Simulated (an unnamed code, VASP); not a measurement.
## One calculation of Bi, two programs

INCAR

```
SYSTEM = Bi
PREC     = Accurate       ! precision mode
ENCUT    = 520            ! plane-wave cutoff, eV
EDIFF    = 1E-6           ! SCF threshold, eV
ISMEAR   = 0              ! smearing method
SIGMA    = 0.15           ! smearing width, eV
LREAL    = .FALSE.        ! projectors in reciprocal space
LASPH    = .TRUE.         ! aspherical terms in the spheres
NELM     = 100            ! most SCF steps
ALGO     = Fast           ! electronic algorithm
ISIF     = 2              ! what is computed and relaxed
LWAVE    = .FALSE.        ! write WAVECAR
LCHARG   = .FALSE.        ! write CHGCAR
GGA      = PS             ! functional
NBANDS   = 22             ! bands
```

Contents of KPOINTS:

```
regular mesh
0
G
  12 12 4
  0 0 0
```

The input POSCAR:

```
Bi
1.0
    4.6751703087      0.0000000000      0.0000000000
   -2.3375851544      4.0488162543      0.0000000000
    0.0000000000      0.0000000000     12.1838700000
Bi
2
Direct
    0.3333333333      0.6666666667      0.2500000000
    0.6666666667      0.3333333333      0.7500000000
```

Input for the unnamed code:

```yaml
crystal:
  lattice:
    - [4.6751703087, 0.0, 0.0]
    - [-2.3375851544, 4.0488162543, 0.0]
    - [0.0, 0.0, 12.18387]
  atoms:
    - { symbol: Bi, position: [0.3333333333, 0.6666666667, 0.25] }
    - { symbol: Bi, position: [0.6666666667, 0.3333333333, 0.75] }
basis:
  ecutwfc: 420
kpoints:
  mp_grid: { grid: [12, 12, 4] }
hamiltonian:
  xc: pbesol
scf:
  occupations: { method: gaussian, width: 0.15 }
output:
  forces: true
  stress: true
  eigenvalues: true
```

Change from the starting cell: strain +0.030 along x and y, +0.030 along z, atoms carried along.

Alike in both runs: task single point; functional PBEsol; k mesh 12 × 12 × 4; occupations gaussian, width 0.15 eV; no spin polarisation.

```csv
,VASP,unnamed code
version,VASP 6.6.1,unnamed code
potentials or method,"VASP PAW PBE potentials, release 64 (Bi_d)","scalar-relativistic, plane waves, PAW"
plane-wave cutoff (eV),520,420
valence electrons in the cell,30,30
```

```csv
,VASP,unnamed code,unnamed code less VASP
gap on the k mesh at the Fermi level (eV),none,none,-
pressure (GPa),-3.0,-3.0,+0.01
"traceless stress, the component that is largest in VASP (GPa)",2.70,2.70,+0.002
```

VASP's potentials were made for PBE, not for PBEsol. A gap of «none» marks a metal or a gap that the smearing closes.

Spin-orbit coupling is off throughout.
